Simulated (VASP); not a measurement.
# W4N in VASP: relaxation of the atoms with PBE

Aim: the relaxation of the atoms of W4N with PBE.

Everything below comes from runs of VASP 6.6.1. Logs are shortened: lines on timing, memory, paths and dates and some standing lists are left out, and cuts for length are marked.

### 1 The cell of the first run

The cell holds a slab with vacuum, 5 atoms: a = 3.184 Å, b = 3.184 Å, c = 20.143 Å, α = 90.00°, β = 90.00°, γ = 90.00°.

### 2 Relaxation of the atoms, PBE

File INCAR:

```
ALGO = Fast
DIPOL = 0.5 0.5 0.350
EDIFF = 1E-6
EDIFFG = -0.025
ENCUT = 520
GGA = PE
IBRION = 2
IDIPOL = 3
ISIF = 2
ISMEAR = 0
LASPH = True
LCHARG = False
LDIPOL = True
LREAL = False
LWAVE = False
NELM = 80
NSW = 36
PREC = Accurate
SIGMA = 0.1
```

File KPOINTS:

```
k-points
0
Gamma
  8 8 1
```

File POSCAR:

```
W4N
1.0
    3.1836991688      0.0000000000      0.0000000000
    0.0000000000      3.1836991688      0.0000000000
    0.0000000000      0.0000000000     20.1425775749
W N
4 1
Selective dynamics
Direct
    0.5000000000      0.5000000000      0.1985843165  F F F
    0.0000000000      0.0000000000      0.2776134069  F F F
    0.5000000000      0.5000000000      0.3599451800  F F F
    0.0000000000      0.0000000000      0.4290700901  F F F
    0.3750000000      0.3750000000      0.4846736987  F F T
```

Potentials or basis: VASP PAW PBE potentials, release 64 (W_sv, N).

Command:

```console
> cat potpaw_PBE.64/W_sv/POTCAR potpaw_PBE.64/N/POTCAR > POTCAR
> mpirun -np 1 vasp_std > vasp.out
```

OUTCAR:

```text
EDIFF = 1E-6
   EDIFFG = -0.025
   ENCUT = 520
   GGA = PE
   IBRION = 2
   ISIF = 2
   ISMEAR = 0
   LASPH = True
   LREAL = False
   NELM = 80
   NSW = 36
   PREC = Accurate

 ion  position               nearest neighbor table
   1  0.500  0.500  0.199-   2 2.76   2 2.76   2 2.76   2 2.76   3 3.25
   2  0.000  0.000  0.278-   1 2.76   1 2.76   1 2.76   1 2.76   3 2.80   3 2.80   3 2.80   3 2.80
                             4 3.05
   3  0.500  0.500  0.360-   5 2.57   4 2.65   4 2.65   4 2.65   4 2.65   2 2.80   2 2.80   2 2.80
                             2 2.80   1 3.25
   4  0.000  0.000  0.429-   5 2.03   5 2.58   5 2.58   3 2.65   3 2.65   3 2.65   3 2.65   2 3.05

   5  0.375  0.375  0.485-   4 2.03   3 2.57   4 2.58   4 2.58

  LATTYP: Found a simple tetragonal cell.
 ALAT       =     3.1836991688
 C/A-ratio  =     6.3267841925

  Lattice vectors:

 A1 = (   3.1836991688,   0.0000000000,   0.0000000000)
 A2 = (   0.0000000000,   3.1836991688,   0.0000000000)
 A3 = (   0.0000000000,   0.0000000000,  20.1425775749)

Analysis of symmetry for initial positions (statically):
=====================================================================
 Subroutine PRICEL returns:
 Original cell was already a primitive cell.

 Routine SETGRP: Setting up the symmetry group for a
 simple tetragonal supercell.

 Subroutine GETGRP returns: Found  2 space group operations
 (whereof  2 operations were pure point group operations)
 out of a pool of 16 trial point group operations.

The static configuration has the point symmetry C_1h.

Analysis of symmetry for dynamics (positions and initial velocities):
=====================================================================
 Subroutine PRICEL returns:
 Original cell was already a primitive cell.

 Routine SETGRP: Setting up the symmetry group for a
 simple tetragonal supercell.

 Subroutine GETGRP returns: Found  2 space group operations
 (whereof  2 operations were pure point group operations)
 out of a pool of 16 trial point group operations.

The dynamic configuration has the point symmetry C_1h.

Analysis of constrained symmetry for selective dynamics:
=====================================================================
 Subroutine PRICEL returns:
 Original cell was already a primitive cell.

 Routine SETGRP: Setting up the symmetry group for a
 simple tetragonal supercell.

 Subroutine GETGRP returns: Found  2 space group operations
 (whereof  2 operations were pure point group operations)
 out of a pool of 16 trial point group operations.

The constrained configuration has the point symmetry C_1h.
[... 119 lines left out ...]
   IMIX   =      4    mixing-type and parameters
     AMIX     =   0.40;   BMIX     =  1.00
     AMIX_MAG =   1.60;   BMIX_MAG =  1.00
  volume/ion in A,a.u.               =      40.83       275.55
  Fermi-wavevector in a.u.,A,eV,Ry     =   1.094439  2.068191 16.297028  1.197798
  Thomas-Fermi vector in A             =   2.230744
   LORBIT       =      0    0 simple, 1 ext, 2 COOP (PROOUT), +10 PAW based schemes
   GGA     = PE    functional components
   LHFCALC =     F    Hartree Fock is set to
   AEXX    =    0.0000 exact exchange contribution
   IVDW    =     0    specifies the selected vdW correction
   LEPSILON=     F    determine dielectric tensor
   LRPA    =     F    only Hartree local field effects (RPA)
 conjugate gradient relaxation of ions
 non-spin polarized calculation
 RMM-DIIS sequential band-by-band and
 Gauss-broadening in eV      SIGMA  =   0.10
  energy-cutoff  :      520.00
  volume of cell :      204.16
 maximum number of plane-waves:      5576
   NGX = 11   NGY = 11   NGZ = 75

 dipolmoment           0.000000      0.000000     -0.058832 electrons x Angstroem

--------------------------------------- Ionic step        1  -------------------------------------------

 number of electron      60.9999990 magnetization

 Free energy of the ion-electron system (eV)
  ---------------------------------------------------
  ext. energy  EPLUGINS =         0.00000000
  ---------------------------------------------------
  free energy    TOTEN  =       -55.02402255 eV

  energy without entropy =      -55.00827332  energy(sigma->0) =      -55.01614794

------------------------ aborting loop because EDIFF is reached ----------------------------------------

  FORCE on cell =-STRESS in cart. coord.  units (eV):
  Direction    XX          YY          ZZ          XY          YZ          ZX
  --------------------------------------------------------------------------------------
  -------------------------------------------------------------------------------------
  Total       -6.7394434     -6.7394434     -5.0894287      1.4363546      0.7416165      0.7416175
  in kB      -52.8878024    -52.8878024    -39.9393070     11.2717971      5.8198378      5.8198457
  external PRESSURE =     -48.5716373 kB  Pullay stress =       0.0000000 kB
[... 104 lines left out ...]
--------------------------------------- Ionic step        4  -------------------------------------------

 number of electron      60.9999990 magnetization

 dipolmoment           0.000000      0.000000      0.033480 electrons x Angstroem

 Free energy of the ion-electron system (eV)
  ---------------------------------------------------
  ext. energy  EPLUGINS =         0.00000000
  ---------------------------------------------------
  free energy    TOTEN  =       -55.58664169 eV

  energy without entropy =      -55.57173656  energy(sigma->0) =      -55.57918912

 E-fermi :   0.9645     XC(G=0):  -5.6459

 val. band max:        0.9482843536   @ k =   0.3750   0.1250   0.0000
 cond. band min:       0.9774443648   @ k =   0.1250   0.0000   0.0000
 fundamental gap:      0.0291600112
 Fermi energy:         0.9645145040

 k-point     1 :       0.0000    0.0000    0.0000
  band No.  band energies     occupation
      1     -73.8756      2.00000
      2     -73.2601      2.00000
      3     -73.1060      2.00000
      4     -73.0035      2.00000
      5     -38.3831      2.00000
      6     -38.1901      2.00000
[... 808 lines left out ...]
     35       3.1540      0.00000
     36       3.7221      0.00000

------------------------ aborting loop because EDIFF is reached ----------------------------------------

 vacuum level on the upper side and lower side of the slab       (xc-potential included)         0.284        -0.298

  FORCE on cell =-STRESS in cart. coord.  units (eV):
  Direction    XX          YY          ZZ          XY          YZ          ZX
  --------------------------------------------------------------------------------------
  -------------------------------------------------------------------------------------
  Total       -3.8904775     -3.8904775      0.4691027      3.3662827      1.6862490      1.6862486
  in kB      -30.5305342    -30.5305342      3.6812850     26.4169138     13.2328437     13.2328410
  external PRESSURE =     -19.1265945 kB  Pullay stress =       0.0000000 kB
[... 20 lines left out ...]
  FREE ENERGIE OF THE ION-ELECTRON SYSTEM (eV)
  ---------------------------------------------------
  free  energy   TOTEN  =       -55.5866416864 eV

  energy  without entropy=      -55.5717365556  energy(sigma->0) =      -55.57918912

 reached required accuracy - stopping structural energy minimisation

 vacuum level on the upper side and lower side of the slab         5.733         5.136
```

CONTCAR:

```text
W4N
   1.00000000000000
     3.1836991688000000    0.0000000000000000    0.0000000000000000
     0.0000000000000000    3.1836991688000000    0.0000000000000000
     0.0000000000000000    0.0000000000000000   20.1425775748999989
  W               N
     4     1
Selective dynamics
Direct
     0.5000000000000000    0.5000000000000000    0.1985843165000034   F   F   F
     0.0000000000000000    0.0000000000000000    0.2776134069000022   F   F   F
     0.5000000000000000    0.5000000000000000    0.3599451799999969   F   F   F
     0.0000000000000000    0.0000000000000000    0.4290700900999980   F   F   F
     0.3750000000000000    0.3750000000000000    0.4678368798505548   F   F   T

  0.00000000E+00  0.00000000E+00  0.00000000E+00
  0.00000000E+00  0.00000000E+00  0.00000000E+00
  0.00000000E+00  0.00000000E+00  0.00000000E+00
  0.00000000E+00  0.00000000E+00  0.00000000E+00
  0.00000000E+00  0.00000000E+00  0.00000000E+00
```

Run time: 27 min. Hardware: 1 thread of Oxide Virtual Turin-like, shared host; peak memory 0.33 GiB.

Results:

```yaml
Free_energy: -55.5866 eV
Energy_gained_by_relaxing: 112.5 meV/atom
Ionic_steps: 4
Band_gap_on_the_k_mesh: zero (an odd number of electrons rules out a gap without spin polarisation)
```

The path:
| step | energy change (eV) | largest force on free atoms (eV/Å) | pressure (GPa) |
| --- | --- | --- | --- |
| 1 | 0.0000 | 3.1058 | -4.86 |
| 2 | -0.3785 | 1.8933 | -3.78 |
| 3 | -0.5624 | 0.0769 | -2.00 |
| 4 | -0.5626 | 0.0084 | -1.91 |

Final structure:
```
W N
1.0
     3.18370    0.00000    0.00000
     0.00000    3.18370    0.00000
     0.00000    0.00000   20.14258
W N
4 1
Direct
  0.50000 0.50000 0.19858
  0.00000 0.00000 0.27761
  0.50000 0.50000 0.35995
  0.00000 0.00000 0.42907
  0.37500 0.37500 0.46784
```

Levels at points of the mesh, in eV from the Fermi level:
| k point | band 28 | band 29 | band 30 | band 31 | band 32 | band 33 | band 34 | band 35 |
| --- | --- | --- | --- | --- | --- | --- | --- | --- |
| (0.00, 0.00, 0.00) | -1.09 | -0.79 | -0.37 | -0.34 | -0.23 | 0.45 | 0.79 | 1.05 |
| (0.50, 0.00, 0.00) | -1.10 | -0.82 | -0.51 | 0.07 | 0.31 | 0.74 | 1.34 | 1.86 |
| (0.50, 0.50, 0.00) | -1.42 | -1.29 | 0.71 | 1.38 | 1.84 | 1.94 | 1.98 | 2.19 |

Caveat: spin-orbit coupling is left out, which moves the levels of the heavy elements.

The gap in the log of VASP goes by the Fermi energy; the results here count the filled bands.